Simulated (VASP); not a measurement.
# WS2 in VASP: phonons with PBEsol+D3(BJ)

Aim: the phonons of WS2 with PBEsol+D3(BJ).

Program: VASP 6.6.1. These are calculated values, not measurements. Logs are shortened: lines on timing, memory, paths and dates and some standing lists are left out, and cuts for length are marked.

**1. The cell of the first run**

The cell holds a slab with vacuum, 3 atoms: a = 3.124 Å, b = 3.124 Å, c = 16.936 Å, α = 90.00°, β = 90.00°, γ = 120.00°.

**2. Phonons, PBEsol+D3(BJ)**

Input file INCAR:

```
ALGO = Normal
EDIFF = 1E-8
ENCUT = 520
GGA = PS
IBRION = 6
ISIF = 2
ISMEAR = 0
IVDW = 12
LASPH = True
LCHARG = False
LREAL = False
LWAVE = False
NBANDS = 20
NELM = 60
NFREE = 2
NSW = 1
POTIM = 0.015
PREC = Accurate
SIGMA = 0.05
```

Input file KPOINTS:

```
k-points
0
Gamma
  12 12 2
```

Input file POSCAR:

```
WS2
1.0
    3.1237017326      0.0000000000      0.0000000000
   -1.5618508663      2.7052050543      0.0000000000
    0.0000000000      0.0000000000     16.9362771992
W S
1 2
Direct
    0.3333333333      0.6666666667      0.0000000000
    0.6666666667      0.3333333333      0.9071447969
    0.6666666667      0.3333333333      0.0928552031
```

Potentials or basis: VASP PAW PBE potentials, release 64 (W_sv, S).

Started as:

```sh
$ cat potpaw_PBE.64/W_sv/POTCAR potpaw_PBE.64/S/POTCAR > POTCAR
$ mpirun -np 1 vasp_std > vasp.out
```

OUTCAR:

```text
EDIFF = 1E-8
   ENCUT = 520
   GGA = PS
   IBRION = 6
   ISIF = 2
   ISMEAR = 0
   IVDW = 12
   LASPH = True
   LREAL = False
   NELM = 60
   NFREE = 2
   NSW = 1
   POTIM = 0.015
   PREC = Accurate
 IVDW          = 12

 ion  position               nearest neighbor table
   1  0.333  0.667  0.000-   2 2.39   3 2.39   2 2.39   3 2.39   2 2.39   3 2.39
   2  0.667  0.333  0.907-   1 2.39   1 2.39   1 2.39
   3  0.667  0.333  0.093-   1 2.39   1 2.39   1 2.39

  LATTYP: Found a hexagonal cell.
 ALAT       =     3.1237017326
 C/A-ratio  =     5.4218611919

  Lattice vectors:

 A1 = (   3.1237017326,   0.0000000000,   0.0000000000)
 A2 = (  -1.5618508663,   2.7052050543,   0.0000000000)
 A3 = (   0.0000000000,   0.0000000000,  16.9362771992)

Analysis of symmetry for initial positions (statically):
=====================================================================
 Subroutine PRICEL returns:
 Original cell was already a primitive cell.

 Routine SETGRP: Setting up the symmetry group for a
 hexagonal supercell.

 Subroutine GETGRP returns: Found 12 space group operations
 (whereof 12 operations were pure point group operations)
 out of a pool of 24 trial point group operations.

The static configuration has the point symmetry D_3h.

Analysis of symmetry for dynamics (positions and initial velocities):
=====================================================================
 Subroutine PRICEL returns:
 Original cell was already a primitive cell.

 Routine SETGRP: Setting up the symmetry group for a
 hexagonal supercell.

 Subroutine GETGRP returns: Found 12 space group operations
 (whereof 12 operations were pure point group operations)
 out of a pool of 24 trial point group operations.

The dynamic configuration has the point symmetry D_3h.

 Subroutine INISYM returns: Found 12 space group operations
 (whereof 12 operations are pure point group operations),
 and found     1 'primitive' translations

----------------------------------------------------------------------------------------

                                     Primitive cell

  volume of cell :     143.1158

  direct lattice vectors                    reciprocal lattice vectors
     3.123701733  0.000000000  0.000000000     0.320132998  0.184828872  0.000000000
    -1.561850866  2.705205054  0.000000000     0.000000000  0.369657745  0.000000000
     0.000000000  0.000000000 16.936277199     0.000000000  0.000000000  0.059044853

  length of vectors
     3.123701733  3.123701733 16.936277199     0.369657745  0.369657745  0.059044853

  position of ions in fractional coordinates (direct lattice)
     0.333333333  0.666666667  0.000000000
     0.666666667  0.333333333  0.907144797
     0.666666667  0.333333333  0.092855203

  ion indices of the primitive-cell ions
   primitive index   ion index
                 1           1
                 2           2
                 3           3

----------------------------------------------------------------------------------------

 KPOINTS: k-points

Automatic generation of k-mesh.
 Grid dimensions read from file:
 generate k-points for:   12   12    2

 Generating k-lattice:

  Cartesian coordinates                     Fractional coordinates (reciprocal lattice)
     0.026677750  0.015402406  0.000000000     0.083333333  0.000000000  0.000000000
     0.000000000  0.030804812  0.000000000     0.000000000  0.083333333  0.000000000
     0.000000000  0.000000000  0.029522427     0.000000000  0.000000000  0.500000000

  Length of vectors
     0.030804812  0.030804812  0.029522427

  Shift w.r.t. Gamma in fractional coordinates (k-lattice)
     0.000000000  0.000000000  0.000000000

 Subroutine IBZKPT returns following result:
 ===========================================

 Found     38 irreducible k-points:

 Following reciprocal coordinates:
            Coordinates               Weight
  0.000000  0.000000  0.000000      1.000000
  0.083333 -0.000000  0.000000      6.000000
  0.166667 -0.000000  0.000000      6.000000
  0.250000 -0.000000  0.000000      6.000000
  0.333333 -0.000000  0.000000      6.000000
  0.416667  0.000000  0.000000      6.000000
[... 16 lines left out ...]
  0.250000 -0.000000  0.500000      6.000000
  0.333333 -0.000000  0.500000      6.000000
 [... further k-points ...]
   k-points           NKPTS =     38   k-points in BZ     NKDIM =     38   number of bands    NBANDS=     20
   number of dos      NEDOS =    301   number of ions     NIONS =      3
   total plane-waves  NPLWV =  72576
   dimension x,y,z NGX =    24 NGY =   24 NGZ =  126
   dimension x,y,z NGXF=    48 NGYF=   48 NGZF=  252
   ions per type =               1   2
   NGX,Y,Z   is equivalent  to a cutoff of  12.77, 12.77, 12.37 a.u.
   NGXF,Y,Z  is equivalent  to a cutoff of  25.55, 25.55, 24.74 a.u.
 SYSTEM =  unknown system
   PREC   = accura    normal or accurate (medium, high low for compatibility)
   ISTART =      0    job   : 0-new  1-cont  2-samecut
   ICHARG =      2    charge: 1-file 2-atom 10-const
   ISPIN  =      1    spin polarized calculation?
   LNONCOLLINEAR =      F non collinear calculations
   LSORBIT =      F    spin-orbit coupling
   LASPH  =      T    aspherical Exc in radial PAW
   ENCUT  =  520.0 eV  38.22 Ry    6.18 a.u.   5.81  5.81 31.49*2*pi/ulx,y,z
   NELM   =     60;   NELMIN=  2; NELMDL= -5     # of ELM steps
   EDIFF  = 0.1E-07   stopping-criterion for ELM
   LREAL  =      F    real-space projection
   EDIFFG = 0.1E-06   stopping-criterion for IOM
   NSW    =     73    number of steps for IOM
   IBRION =      6    ionic relax: 0-MD 1-quasi-New 2-CG
   NFREE  =      2    steps in history (QN), initial steepest desc. (CG)
   ISIF   =      2    stress and relaxation
   ISYM   =      2    0-nonsym 1-usesym 2-fastsym
   POTIM  = 0.0150    time-step for ionic-motion
   TEBEG  =    0.0;   TEEND  =   0.0 temperature during run
   PSTRESS=    0.0 pullay stress
   NELECT =      26.0000    total number of electrons
   NUPDOWN=      -1.0000    fix difference up-down
   EMIN   =  10.00;   EMAX   =-10.00  energy-range for DOS
   EFERMI =   0.00;   METHOD = LEGACY
   ISMEAR =     0;   SIGMA  =   0.05  broadening in eV -4-tet -1-fermi 0-gaus
   EFERMI_NEDOS =   21; number of points for ismear=-14 and -15
   IALGO  =     38    algorithm
   IMIX   =      4    mixing-type and parameters
     AMIX     =   0.40;   BMIX     =  1.00
     AMIX_MAG =   1.60;   BMIX_MAG =  1.00
  volume/ion in A,a.u.               =      47.71       321.93
  Fermi-wavevector in a.u.,A,eV,Ry     =   0.927193  1.752140 11.696745  0.859686
  Thomas-Fermi vector in A             =   2.053236
   LORBIT       =      0    0 simple, 1 ext, 2 COOP (PROOUT), +10 PAW based schemes
   GGA     = PS    functional components
   LHFCALC =     F    Hartree Fock is set to
   AEXX    =    0.0000 exact exchange contribution
   IVDW    =    12    specifies the selected vdW correction
   LEPSILON=     F    determine dielectric tensor
   LRPA    =     F    only Hartree local field effects (RPA)
 finite differences with symmetry
 non-spin polarized calculation
 Gauss-broadening in eV      SIGMA  =   0.05
  energy-cutoff  :      520.00
  volume of cell :      143.12
 maximum number of plane-waves:      3888
 NGX is ok and might be reduce to    24
   NGX = 11   NGY = 11   NGZ = 63

--------------------------------------- Ionic step        1  -------------------------------------------

 number of electron      25.9999999 magnetization

 Free energy of the ion-electron system (eV)
  ---------------------------------------------------
  ext. energy  EPLUGINS =         0.00000000
  ---------------------------------------------------
  free energy    TOTEN  =       -25.24332670 eV

  energy without entropy =      -25.24332670  energy(sigma->0) =      -25.24332670

------------------------ aborting loop because EDIFF is reached ----------------------------------------

 Edisp (eV)   -0.75950

 E8    (eV) :    -0.5105
[... 319 lines left out ...]
--------------------------------------- Ionic step        9  -------------------------------------------

 number of electron      25.9999998 magnetization

 Free energy of the ion-electron system (eV)
  ---------------------------------------------------
  ext. energy  EPLUGINS =         0.00000000
  ---------------------------------------------------
  free energy    TOTEN  =       -25.24228040 eV

  energy without entropy =      -25.24228040  energy(sigma->0) =      -25.24228040

 E-fermi :  -0.6077     XC(G=0):  -4.6423

 val. band max:       -1.0505933458   @ k =   0.3333   0.3333   0.0000
 cond. band min:       0.9078387352   @ k =   0.1667   0.1667   0.0000
 fundamental gap:      1.9584320810
 Fermi energy:        -0.6076971885

 k-point     1 :       0.0000    0.0000    0.0000
  band No.  band energies     occupation
      1     -74.9428      2.00000
      2     -39.2367      2.00000
      3     -39.0136      2.00000
      4     -39.0136      2.00000
      5     -15.9969      2.00000
      6     -14.3335      2.00000
[... 541 lines left out ...]
     19       6.1530      0.00000
     20       6.4467      0.00000

 [... further k-points ...]

------------------------ aborting loop because EDIFF is reached ----------------------------------------

 Edisp (eV)   -0.75872

 E8    (eV) :    -0.5100
[... 26 lines left out ...]
  FREE ENERGIE OF THE ION-ELECTRON SYSTEM (eV)
  ---------------------------------------------------
  free  energy   TOTEN  =       -26.0010013947 eV

  energy  without entropy=      -26.0010013947  energy(sigma->0) =      -26.00100139

 INTERNAL STRAIN TENSORS FROM DISPLACED ATOMS
 ============================================

 INTERNAL STRAIN TENSOR FOR ION    1 for displacements in x,y,z  (eV/Angst):
          X           Y           Z          XY          YZ          ZX
  --------------------------------------------------------------------------------
  x     0.00000     0.00000     0.00000    -7.66988     0.00000     0.00000
  y    -7.66988     7.66988     0.00000     0.00000     0.00000     0.00000
  z     0.00000     0.00000     0.00000     0.00000     0.00000     0.00000

 INTERNAL STRAIN TENSOR FOR ION    3 for displacements in x,y,z  (eV/Angst):
          X           Y           Z          XY          YZ          ZX
  --------------------------------------------------------------------------------
  x     0.00000     0.00000    -0.00000     3.83530     0.00000   -16.47635
  y     3.83530    -3.83530     0.00000     0.00000   -16.47635     0.00000
  z   -12.03845   -12.03845   -32.55560     0.00000     0.00000     0.00000

 Eigenvectors and eigenvalues of the dynamical matrix
 ----------------------------------------------------

   1 f  =   13.274380 THz    83.405391 2PiTHz  442.785665 cm-1    54.898401 meV
             X         Y         Z           dx          dy          dz
     -0.000000  1.803470  0.000000     0.000000    0.000000   -0.508495
      1.561851  0.901735 15.363656    -0.000000   -0.000000    0.608865
      1.561851  0.901735  1.572621     0.000000   -0.000000    0.608865
[... 43 lines left out ...]
   9 f/i=    0.000732 THz     0.004602 2PiTHz    0.024429 cm-1     0.003029 meV
             X         Y         Z           dx          dy          dz
     -0.000000  1.803470  0.000000     0.000000    0.000000   -0.861065
      1.561851  0.901735 15.363656     0.000000    0.000000   -0.359560
      1.561851  0.901735  1.572621     0.000000    0.000000   -0.359560

 ELASTIC MODULI CONTR FROM IONIC RELAXATION (kBar)
 Direction    XX          YY          ZZ          XY          YZ          ZX
 --------------------------------------------------------------------------------
 XX        -185.7181   -127.3289   -423.2868      0.0000      0.0000      0.0000
 YY        -127.3289   -185.7181   -423.2868     -0.0000      0.0000      0.0000
 ZZ        -423.2868   -423.2868  -1144.6954     -0.0000      0.0000      0.0000
 XY           0.0000     -0.0000     -0.0000    -29.1946      0.0000     -0.0000
 YZ           0.0000      0.0000      0.0000      0.0000   -580.3897      0.0000
 ZX           0.0000      0.0000      0.0000     -0.0000      0.0000   -580.3895
 --------------------------------------------------------------------------------
```

It took 20 min on 1 thread of AMD EPYC 7R13 (Zen 3), shared host; peak memory 0.72 GiB.

What came out:

```yaml
Highest_phonon_frequency_at_Γ_LO-TO_splitting_left_out: 443 cm⁻¹
Dispersion_energy_per_atom: -0.253 eV
```

Phonon frequencies in cm⁻¹ (negative: imaginary):
```tsv
q point	frequencies
(0.000, 0.000, 0.000)	0 0 0 298 298 359 359 419 443
```

Caveat: spin-orbit coupling is left out, which moves the levels of the heavy elements.
